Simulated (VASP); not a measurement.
Write the native input for VASP 6.6.1 that does the following.

```yaml
Task: relaxation of cell and atoms
Functional: PBE
Potentials_or_basis: VASP PAW PBE potentials, release 64 (Ti_sv, Ge_d, Pt)
Cutoff: 600 eV
k_mesh: 8 × 8 × 8
Occupations: gaussian, width 0.1 eV
Spin: no spin polarisation
Dipole_correction: no
Further_INCAR_settings: ALGO = Fast; EDIFF = 1e-06; IBRION = 2; EDIFFG = -0.01; NSW = 100; ISIF = 3
```

The structure of Ti3GePt lies in POSCAR:

```
Ti3GePt
1.0
    4.7779735209      0.0000000000      0.0000000000
    0.0000000000      4.7779735209      0.0000000000
    0.0000000000      0.0000000000      4.7779735209
Ti Ge Pt
3 1 1
Direct
    0.5000000000      0.0000000000      0.5000000000
    0.0000000000      0.5000000000      0.5000000000
    0.5000000000      0.5000000000      0.0000000000
    0.0000000000      0.0000000000      0.0000000000
    0.5000000000      0.5000000000      0.5000000000
```

The cell was generated, and may not be a known phase.

These files were run (other wordings do the same):

INCAR

```
SYSTEM = Ti3GePt
PREC = Accurate ; ENCUT = 600
EDIFF = 1E-6 ; ISMEAR = 0
SIGMA = 0.1 ; LREAL = .False.
LASPH = .True. ; NELM = 60
ALGO = Fast ; ISIF = 3
LWAVE = .False. ; LCHARG = .False.
GGA = PE ; IBRION = 2
NSW = 100 ; EDIFFG = -0.01
```

KPOINTS

```
Automatic mesh
0
Gamma
  8 8 8
  0 0 0
```

Potentials or basis: VASP PAW PBE potentials, release 64 (Ti_sv, Ge_d, Pt).

Run with:

```console
$ cat potpaw_PBE.64/Ti_sv/POTCAR potpaw_PBE.64/Ge_d/POTCAR potpaw_PBE.64/Pt/POTCAR > POTCAR
$ mpirun -np 1 vasp_std > vasp.out
```

It gave:

```json
{
 "Relaxed volume": "21.85 Å³/atom",
 "Relaxed cell": "a = 4.781 Å, b = 4.781 Å, c = 4.781 Å, α = 90.00°, β = 90.00°, γ = 90.00°",
 "Space group after relaxing (to 0.1 Å)": "Pm-3m (No. 221)",
 "Energy gained by relaxing": "0.0 meV/atom",
 "Ionic steps": "3",
 "Pressure after relaxing": "0.1 GPa",
 "Band gap on the k mesh": "zero (bands 30 and 31 overlap by 0.85 eV)"
}
```

Caveat: spin-orbit coupling is left out, which moves the levels of the heavy elements.

It took 23 min on 1 thread of Intel(R) Xeon(R) Platinum 8375C CPU @ 2.90GHz (Ice Lake), on a shared host, peak memory 0.37 GiB.
